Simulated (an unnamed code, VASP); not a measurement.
**K: VASP beside the unnamed code**

The input INCAR:

```
SYSTEM = K
PREC     = Accurate       ! precision mode
ENCUT    = 500            ! plane-wave cutoff, eV
EDIFF    = 1E-6           ! SCF threshold, eV
ISMEAR   = 0              ! smearing method
SIGMA    = 0.1            ! smearing width, eV
LREAL    = .False.        ! projectors in reciprocal space
LASPH    = .True.         ! aspherical terms in the spheres
NELM     = 120            ! most SCF steps
ALGO     = Normal         ! electronic algorithm
ISIF     = 2              ! what is computed and relaxed
LWAVE    = .False.        ! write WAVECAR
LCHARG   = .True.         ! write CHGCAR
GGA      = PE             ! functional
LELF     = .True.         ! ELF
LVHAR    = .True.       
NBANDS   = 10             ! bands
GGA_COMPAT= .False.
```

Contents of KPOINTS:

```
regular mesh
0
Gamma
  6 6 6
  0 0 0
```

Contents of POSCAR:

```
K
1.0
   -2.6180000000      2.6180000000      2.6180000000
    2.6180000000     -2.6180000000      2.6180000000
    2.6180000000      2.6180000000     -2.6180000000
K
1
Direct
    0.0030000000      0.4330000000      0.5400000000
```

Input for the unnamed code:

```yaml
crystal:
  lattice:
    - [-2.618, 2.618, 2.618]
    - [2.618, -2.618, 2.618]
    - [2.618, 2.618, -2.618]
  atoms:
    - { symbol: K, position: [0.003, 0.433, 0.54] }
basis:
  ecutwfc: "39 Ry"
kpoints:
  mp_grid: { grid: [6, 6, 6] }
hamiltonian:
  xc: pbe
scf:
  occupations: { method: gaussian, width: 0.1 }
output:
  forces: true
  stress: true
  eigenvalues: true
```

Alike in both runs: task single point; functional PBE; k mesh 6 × 6 × 6; occupations gaussian, width 0.1 eV; no spin polarisation.

|  | VASP | unnamed code |
| --- | --- | --- |
| version | VASP 6.6.1 | unnamed code |
| potentials or method | VASP PAW PBE potentials, release 64 (K_sv) | scalar-relativistic, plane waves, PAW |
| plane-wave cutoff (eV) | 500 | 531 |
| valence electrons in the cell | 9 | 9 |

```tsv
	VASP	unnamed code	unnamed code less VASP
gap on the k mesh at the Fermi level (eV)	none	none	-
pressure (GPa)	0.1	0.1	+0.01
```

A gap of «none» marks a metal or a gap that the smearing closes. With one functional, cell and mesh, what is left measures potentials, basis and numerics.

How long it took:

- unnamed code: 2.5 s of wall time on 1 thread (processor not recorded), started by `dft run input.yaml --threads 1 --pin off --max-ram 1331MiB --backend cpu --events-out ev --progress --plain --runs-dir out`.

Each time is that of a single run on a host shared with other jobs, which can slow it. A run may also have computed things that aren't shown. The unnamed code was a development build. These times show the scale of the cost.
